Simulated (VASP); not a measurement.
# Nb (Im-3m) in VASP: a series of runs

Nb is run at these levels: PBE; tasks: electric field gradients.

Everything below comes from runs of VASP 6.6.1. Logs are shortened: lines on timing, memory, paths and dates and some standing lists are left out, and cuts for length are marked.

## 1. The cell of the first run

Symmetry: Im-3m, No. 229, cubic system. Conventional cell: a = 3.353 Å, b = 3.353 Å, c = 3.353 Å, α = 90.00°, β = 90.00°, γ = 90.00°. Nb (site symmetry m-3m) has 14 Nb at 2.90 to 3.35 Å within 3.8 Å.

## 2. Electric field gradients, PBE

Contents of INCAR:

```
PREC = Accurate
ENCUT = 520
EDIFF = 1E-8
ISMEAR = -1
SIGMA = 0.08
LREAL = F
LASPH = T
NELM = 80
ALGO = Normal
ISIF = 2
LWAVE = F
LCHARG = F
GGA = PE
LEFG = T
NBANDS = 12
```

Contents of KPOINTS:

```
Automatic mesh
0
Gamma
  16 16 16
  0.5 0.5 0.5
```

Contents of POSCAR:

```
Nb
1.0
   -1.6766897759      1.6766897759      1.6766897759
    1.6766897759     -1.6766897759      1.6766897759
    1.6766897759      1.6766897759     -1.6766897759
Nb
1
Direct
    0.0000000000      0.0000000000      0.0000000000
```

Potentials or basis: VASP PAW PBE potentials, release 64 (Nb_sv).

Started as:

```console
cat potpaw_PBE.64/Nb_sv/POTCAR > POTCAR
mpirun -np 1 vasp_std > vasp.out
```

OUTCAR:

```text
PREC = Accurate
   ENCUT = 520
   EDIFF = 1E-8
   ISMEAR = -1
   LREAL = F
   LASPH = T
   NELM = 80
   ISIF = 2
   GGA = PE

 ion  position               nearest neighbor table
   1  0.000  0.000  0.000-

  LATTYP: Found a body centered cubic cell.
 ALAT       =     3.3533795518

  Lattice vectors:

 A1 = (  -1.6766897759,   1.6766897759,   1.6766897759)
 A2 = (   1.6766897759,  -1.6766897759,   1.6766897759)
 A3 = (   1.6766897759,   1.6766897759,  -1.6766897759)

Analysis of symmetry for initial positions (statically):
=====================================================================
 Subroutine PRICEL returns:
 Original cell was already a primitive cell.

 Routine SETGRP: Setting up the symmetry group for a
 body centered cubic supercell.

 Subroutine GETGRP returns: Found 48 space group operations
 (whereof 48 operations were pure point group operations)
 out of a pool of 48 trial point group operations.

The static configuration has the point symmetry O_h .

Analysis of symmetry for dynamics (positions and initial velocities):
=====================================================================
 Subroutine PRICEL returns:
 Original cell was already a primitive cell.

 Routine SETGRP: Setting up the symmetry group for a
 body centered cubic supercell.

 Subroutine GETGRP returns: Found 48 space group operations
 (whereof 48 operations were pure point group operations)
 out of a pool of 48 trial point group operations.

The dynamic configuration has the point symmetry O_h .

 Subroutine INISYM returns: Found 48 space group operations
 (whereof 48 operations are pure point group operations),
 and found     1 'primitive' translations

----------------------------------------------------------------------------------------

                                     Primitive cell

  volume of cell :      18.8546

  direct lattice vectors                    reciprocal lattice vectors
    -1.676689776  1.676689776  1.676689776     0.000000000  0.298206625  0.298206625
     1.676689776 -1.676689776  1.676689776     0.298206625  0.000000000  0.298206625
     1.676689776  1.676689776 -1.676689776     0.298206625  0.298206625  0.000000000

  length of vectors
     2.904111880  2.904111880  2.904111880     0.421727854  0.421727854  0.421727854

  position of ions in fractional coordinates (direct lattice)
     0.000000000  0.000000000  0.000000000

  ion indices of the primitive-cell ions
   primitive index   ion index
                 1           1

----------------------------------------------------------------------------------------

 KPOINTS: Automatic mesh

Automatic generation of k-mesh.
 Grid dimensions read from file:
 generate k-points for:   16   16   16

 Generating k-lattice:

  Cartesian coordinates                     Fractional coordinates (reciprocal lattice)
     0.000000000  0.018637914  0.018637914     0.062500000  0.000000000  0.000000000
     0.018637914  0.000000000  0.018637914     0.000000000  0.062500000  0.000000000
     0.018637914  0.018637914  0.000000000     0.000000000  0.000000000  0.062500000

  Length of vectors
     0.026357991  0.026357991  0.026357991

  Shift w.r.t. Gamma in fractional coordinates (k-lattice)
     0.500000000  0.500000000  0.500000000

 Subroutine IBZKPT returns following result:
 ===========================================

 Found    140 irreducible k-points:

 Following reciprocal coordinates:
            Coordinates               Weight
  0.031250  0.031250  0.031250      8.000000
  0.093750  0.031250  0.031250     24.000000
  0.156250  0.031250  0.031250     24.000000
  0.218750  0.031250  0.031250     24.000000
  0.281250  0.031250  0.031250     24.000000
  0.343750  0.031250  0.031250     24.000000
[... 16 lines left out ...]
 -0.093750  0.156250  0.031250     24.000000
  0.218750  0.218750  0.031250     24.000000
 [... further k-points ...]
   k-points           NKPTS =    140   k-points in BZ     NKDIM =    140   number of bands    NBANDS=     12
   number of dos      NEDOS =    301   number of ions     NIONS =      1
   total plane-waves  NPLWV =  13824
   dimension x,y,z NGX =    24 NGY =   24 NGZ =   24
   dimension x,y,z NGXF=    48 NGYF=   48 NGZF=   48
   ions per type =               1
   NGX,Y,Z   is equivalent  to a cutoff of  13.74, 13.74, 13.74 a.u.
   NGXF,Y,Z  is equivalent  to a cutoff of  27.48, 27.48, 27.48 a.u.
 SYSTEM =  unknown system
   PREC   = accura    normal or accurate (medium, high low for compatibility)
   ISTART =      0    job   : 0-new  1-cont  2-samecut
   ICHARG =      2    charge: 1-file 2-atom 10-const
   ISPIN  =      1    spin polarized calculation?
   LNONCOLLINEAR =      F non collinear calculations
   LSORBIT =      F    spin-orbit coupling
   LASPH  =      T    aspherical Exc in radial PAW
   ENCUT  =  520.0 eV  38.22 Ry    6.18 a.u.   5.40  5.40  5.40*2*pi/ulx,y,z
   NELM   =     80;   NELMIN=  2; NELMDL= -5     # of ELM steps
   EDIFF  = 0.1E-07   stopping-criterion for ELM
   LREAL  =      F    real-space projection
   EDIFFG = 0.1E-06   stopping-criterion for IOM
   NSW    =      0    number of steps for IOM
   IBRION =     -1    ionic relax: 0-MD 1-quasi-New 2-CG
   NFREE  =      0    steps in history (QN), initial steepest desc. (CG)
   ISIF   =      2    stress and relaxation
   ISYM   =      2    0-nonsym 1-usesym 2-fastsym
   POTIM  = 0.5000    time-step for ionic-motion
   TEBEG  =    0.0;   TEEND  =   0.0 temperature during run
   PSTRESS=    0.0 pullay stress
   NELECT =      13.0000    total number of electrons
   NUPDOWN=      -1.0000    fix difference up-down
   EMIN   =  10.00;   EMAX   =-10.00  energy-range for DOS
   EFERMI =   0.00;   METHOD = LEGACY
   ISMEAR =    -1;   SIGMA  =   0.08  broadening in eV -4-tet -1-fermi 0-gaus
   EFERMI_NEDOS =   21; number of points for ismear=-14 and -15
   IALGO  =     38    algorithm
   IMIX   =      4    mixing-type and parameters
     AMIX     =   0.40;   BMIX     =  1.00
     AMIX_MAG =   1.60;   BMIX_MAG =  1.00
  volume/ion in A,a.u.               =      18.85       127.24
  Fermi-wavevector in a.u.,A,eV,Ry     =   1.446272  2.733057 28.459333  2.091702
  Thomas-Fermi vector in A             =   2.564359
   LORBIT       =      0    0 simple, 1 ext, 2 COOP (PROOUT), +10 PAW based schemes
   GGA     = PE    functional components
[... 5 lines left out ...]
 non-spin polarized calculation
  energy-cutoff  :      520.00
  volume of cell :       18.85
 maximum number of plane-waves:       531
 NGX is ok and might be reduce to    24
   NGX = 11   NGY = 11   NGZ = 11

 number of electron      12.9999999 magnetization

 Free energy of the ion-electron system (eV)
  ---------------------------------------------------
  ext. energy  EPLUGINS =         0.00000000
  ---------------------------------------------------
  free energy    TOTEN  =       -10.21834633 eV

  energy without entropy =      -10.18511328  energy(sigma->0) =      -10.20172981

 E-fermi :  10.5532     XC(G=0): -12.2662

 val. band max:       10.5526768861   @ k =  -0.4063  -0.4063   0.0312
 cond. band min:      10.5568772588   @ k =   0.0938   0.0312   0.0312
 fundamental gap:      0.0042003727
 Fermi energy:        10.5532289804

 k-point     1 :       0.0312    0.0312    0.0312
  band No.  band energies     occupation
      1     -43.8716      2.00000
      2     -19.3485      2.00000
      3     -19.2787      2.00000
      4     -19.2787      2.00000
      5       4.9249      2.00000
      6      10.8197      0.06907
      7      10.8197      0.06907
      8      11.1850      0.00074
      9      13.5912      0.00000
     10      13.5912      0.00000
     11      24.7950      0.00000
     12      25.0875      0.00000

 k-point     2 :       0.0938    0.0312    0.0312
  band No.  band energies     occupation
      1     -43.8503      2.00000
      2     -19.4833      2.00000
      3     -19.3168      2.00000
      4     -19.2801      2.00000
      5       5.3559      2.00000
      6      10.5569      0.97720
      7      10.6913      0.30235
      8      11.6507      0.00000
      9      13.3209      0.00000
     10      13.6406      0.00000
     11      25.0933      0.00000
     12      25.7442      0.00000
[... 316 lines left out ...]
 k-point    24 :       0.2188    0.2188    0.0312
  band No.  band energies     occupation
      1     -43.6971      2.00000
      2     -20.2077      2.00000
      3     -19.6696      2.00000
      4     -19.3920      2.00000
      5       8.1279      2.00000
      6       9.2891      2.00000
      7       9.9480      1.99896
      8      13.4077      0.00000
      9      14.3609      0.00000
     10      16.7971      0.00000
     11      22.8090      0.00000
     12      24.4006      0.00000

 [... further k-points ...]

------------------------ aborting loop because EDIFF is reached ----------------------------------------

  FORCE on cell =-STRESS in cart. coord.  units (eV):
  Direction    XX          YY          ZZ          XY          YZ          ZX
  --------------------------------------------------------------------------------------
  -------------------------------------------------------------------------------------
  Total       -0.7261858     -0.7261858     -0.7261858     -0.0000000     -0.0000000      0.0000000
  in kB      -61.7078221    -61.7078221    -61.7078221     -0.0000000     -0.0000000      0.0000000
  external PRESSURE =     -61.7078221 kB  Pullay stress =       0.0000000 kB

 VOLUME and BASIS-vectors are now :
 -----------------------------------------------------------------------------
  energy-cutoff  :      520.00
  volume of cell :       18.85
      direct lattice vectors                 reciprocal lattice vectors
    -1.676689776  1.676689776  1.676689776     0.000000000  0.298206625  0.298206625
     1.676689776 -1.676689776  1.676689776     0.298206625  0.000000000  0.298206625
     1.676689776  1.676689776 -1.676689776     0.298206625  0.298206625  0.000000000

 POSITION                                       TOTAL-FORCE (eV/Angst)
 -----------------------------------------------------------------------------------
      0.00000      0.00000      0.00000        -0.000000     -0.000000      0.000000
 -----------------------------------------------------------------------------------
    total drift:                               -0.000000      0.000000      0.000000

  FREE ENERGIE OF THE ION-ELECTRON SYSTEM (eV)
  ---------------------------------------------------
  free  energy   TOTEN  =       -10.2183463299 eV

  energy  without entropy=      -10.1851132820  energy(sigma->0) =      -10.20172981

 Electric field gradients (V/A^2)
---------------------------------------------------------------------
 ion       V_xx      V_yy      V_zz      V_xy      V_xz      V_yz
---------------------------------------------------------------------
   1       0.000     0.000     0.000     0.000     0.000     0.000
---------------------------------------------------------------------

 Electric field gradients after diagonalization (V/A^2)
 (convention: |V_zz| > |V_xx| > |V_yy|)
----------------------------------------------------------------------
 ion       V_xx      V_yy      V_zz     asymmetry (V_yy - V_xx)/ V_zz
----------------------------------------------------------------------
   1      -0.000    -0.000     0.000       0.000
----------------------------------------------------------------------

           NMR quadrupolar parameters

 Cq : quadrupolar parameter    Cq=e*Q*V_zz/h
 eta: asymmetry parameters     (V_yy - V_xx)/ V_zz
 Q  : nuclear electric quadrupole moment in mb (millibarn)
----------------------------------------------------------------------
 ion       Cq(MHz)       eta       Q (mb)
----------------------------------------------------------------------
   1       0.000       0.000       1.000
----------------------------------------------------------------------
```

Run time: 26 s. Hardware: 1 thread of Intel Xeon Platinum 8488C (Sapphire Rapids), shared host; peak memory 0.16 GiB.

Results:

```
Free energy : -10.2183 eV
Pressure    : -6.2 GPa
```

Caveat: without QUAD_EFG the Cq values of the log hold for a quadrupole moment of 1 mb, not for the nuclei.

## 3. Electric field gradients, PBE (volume scaled by 0.96)

Contents of INCAR:

```
PREC = Accurate
ENCUT = 520
EDIFF = 1E-8
ISMEAR = -1
SIGMA = 0.08
LREAL = False
LASPH = True
NELM = 80
ALGO = Normal
ISIF = 2
LWAVE = False
LCHARG = False
GGA = PE
LEFG = True
NBANDS = 12
```

Contents of KPOINTS:

```
Automatic mesh
0
Gamma
  16 16 16
```

Contents of POSCAR:

```
Nb
1.0
   -1.6325457000      1.6325457000      1.6325457000
    1.6325457000     -1.6325457000      1.6325457000
    1.6325457000      1.6325457000     -1.6325457000
Nb
1
Direct
    0.0000000000      0.0000000000      0.0000000000
```

Potentials or basis: VASP PAW PBE potentials, release 64 (Nb_sv).

Started as:

```console
cat potpaw_PBE.64/Nb_sv/POTCAR > POTCAR
mpirun -np 1 vasp_std > vasp.out
```

OUTCAR:

```text
PREC = Accurate
   ENCUT = 520
   EDIFF = 1E-8
   ISMEAR = -1
   LREAL = False
   LASPH = True
   NELM = 80
   ISIF = 2
   GGA = PE

 ion  position               nearest neighbor table
   1  0.000  0.000  0.000-

  LATTYP: Found a body centered cubic cell.
 ALAT       =     3.2650914000

  Lattice vectors:

 A1 = (  -1.6325457000,   1.6325457000,   1.6325457000)
[... 567 lines left out ...]
    total drift:                                0.000000      0.000000     -0.000000

  FREE ENERGIE OF THE ION-ELECTRON SYSTEM (eV)
  ---------------------------------------------------
  free  energy   TOTEN  =       -10.2173993655 eV

  energy  without entropy=      -10.1882676615  energy(sigma->0) =      -10.20283351

 Electric field gradients (V/A^2)
---------------------------------------------------------------------
 ion       V_xx      V_yy      V_zz      V_xy      V_xz      V_yz
---------------------------------------------------------------------
   1      -0.000     0.000    -0.000    -0.000    -0.000    -0.000
---------------------------------------------------------------------

 Electric field gradients after diagonalization (V/A^2)
 (convention: |V_zz| > |V_xx| > |V_yy|)
----------------------------------------------------------------------
 ion       V_xx      V_yy      V_zz     asymmetry (V_yy - V_xx)/ V_zz
----------------------------------------------------------------------
   1       0.000     0.000    -0.000       0.000
----------------------------------------------------------------------

           NMR quadrupolar parameters

 Cq : quadrupolar parameter    Cq=e*Q*V_zz/h
 eta: asymmetry parameters     (V_yy - V_xx)/ V_zz
 Q  : nuclear electric quadrupole moment in mb (millibarn)
----------------------------------------------------------------------
 ion       Cq(MHz)       eta       Q (mb)
----------------------------------------------------------------------
   1      -0.000       0.000       1.000
----------------------------------------------------------------------
```

Run time: 12 s. Hardware: 1 thread of Intel Xeon 6975P-C (Granite Rapids), shared host; peak memory 0.15 GiB.

What came out:

```
Free energy : -10.2174 eV
Pressure    : 7.2 GPa
```

Caveat: without QUAD_EFG the Cq values of the log hold for a quadrupole moment of 1 mb, not for the nuclei.

(Part 1 of 2 ends here.)
